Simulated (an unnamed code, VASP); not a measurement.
**LiCrF3 in VASP and in the unnamed code**

Contents of INCAR:

```
SYSTEM = LiCrF3
PREC = Accurate
ENCUT = 600
EDIFF = 1E-6
ISMEAR = 0
SIGMA = 0.1
LREAL = .FALSE.
LASPH = .TRUE.
NELM = 150
ALGO = Normal
ISIF = 3
LWAVE = .FALSE.
LCHARG = .FALSE.
ISPIN = 2
MAGMOM = 0 3 0 0 0
LORBIT = 11
LMAXMIX = 4
GGA = PE
IBRION = 2
NSW = 90
EDIFFG = -0.04
```

The input KPOINTS:

```
regular mesh
0
G
  6 6 6
  0 0 0
```

Contents of POSCAR:

```
LiCrF3
1.0
    3.6689402800      0.0000000000      0.0000000000
    0.0000000000      3.6689402800      0.0000000000
    0.0000000000      0.0000000000      3.6689402800
Li Cr F
1 1 3
Direct
    0.5000000000      0.5000000000      0.5000000000
    0.0000000000      0.0000000000      0.0000000000
    0.5000000000      0.0000000000      0.0000000000
    0.0000000000      0.5000000000      0.0000000000
    0.0000000000      0.0000000000      0.5000000000
```

Input for the unnamed code:

```yaml
crystal:
  lattice:
    - [3.66894028, 0.0, 0.0]
    - [0.0, 3.66894028, 0.0]
    - [0.0, 0.0, 3.66894028]
  atoms:
    - { symbol: Li, position: [0.5, 0.5, 0.5] }
    - { symbol: Cr, position: [0.0, 0.0, 0.0], spin: 3.0 }
    - { symbol: F, position: [0.5, 0.0, 0.0] }
    - { symbol: F, position: [0.0, 0.5, 0.0] }
    - { symbol: F, position: [0.0, 0.0, 0.5] }
basis:
  ecutwfc: 420
kpoints:
  mp_grid: { grid: [6, 6, 6] }
hamiltonian:
  xc: pbe
scf:
  occupations: { method: gaussian, width: 0.1 }
  lower_state_search: "off"
output:
  forces: true
  stress: true
  eigenvalues: true
  populations: true
magnetization:
  spin_polarized: true
relax:
  adjacent_minimum: "off"
  f_tol: 0.04
  max_steps: 70
  cell: { stress_tol: 0.4 }
```

Alike in both runs: task relaxation of cell and atoms; functional PBE; k mesh 6 × 6 × 6; occupations gaussian, width 0.1 eV; collinear spin.

|  | VASP | unnamed code |
| --- | --- | --- |
| version | VASP 6.6.1 | unnamed code |
| potentials or method | VASP PAW PBE potentials, release 64 (Li_sv, Cr_pv, F), cutoff 600 eV | scalar-relativistic, plane waves, PAW |
| valence electrons in the cell | 36 | 38 |

The unnamed code gave:

* gap on the k mesh at the Fermi level, each at its own relaxed structure (eV): none
* net moment per atom (μB): 0.79
* size of the moment on the site where the two differ most (μB): 3.14
* relaxed volume (Å³/atom): 13.73
* relaxed length of the cell vector where the two differ most in proportion (Å): 4.095

Task: Estimate VASP's values.

Result: gap on the k mesh at the Fermi level, each at its own relaxed structure (eV): none; net moment per atom (μB): 0.79; size of the moment on the site where the two differ most (μB): 3.66; relaxed volume (Å³/atom): 13.67; relaxed length of the cell vector where the two differ most in proportion (Å): 4.089.

Site moments also hang on the region over which each program counts them. A gap of «none» marks a metal or a gap that the smearing closes. VASP's potentials hold 36 valence electrons a cell and the unnamed code's 38, so a difference there can come from the potentials and not from the codes.

Noted on VASP's run: the cutoff is under 1.25 times that of the potentials, so the pressure is a little rough; the volume moved by over 15 %.

How long it took:

- unnamed code: 21 s of wall time on 1 thread of an Intel Xeon 6975P-C (Granite Rapids), started by `dft run input.yaml --threads 1 --pin off --max-ram 2048MiB --backend cpu --events-out ev --progress --plain --runs-dir out`.

Each time is that of a single run on a host shared with other jobs, which can slow it. The unnamed code's time covers its whole relaxation, of 9 steps. The unnamed code was a development build.
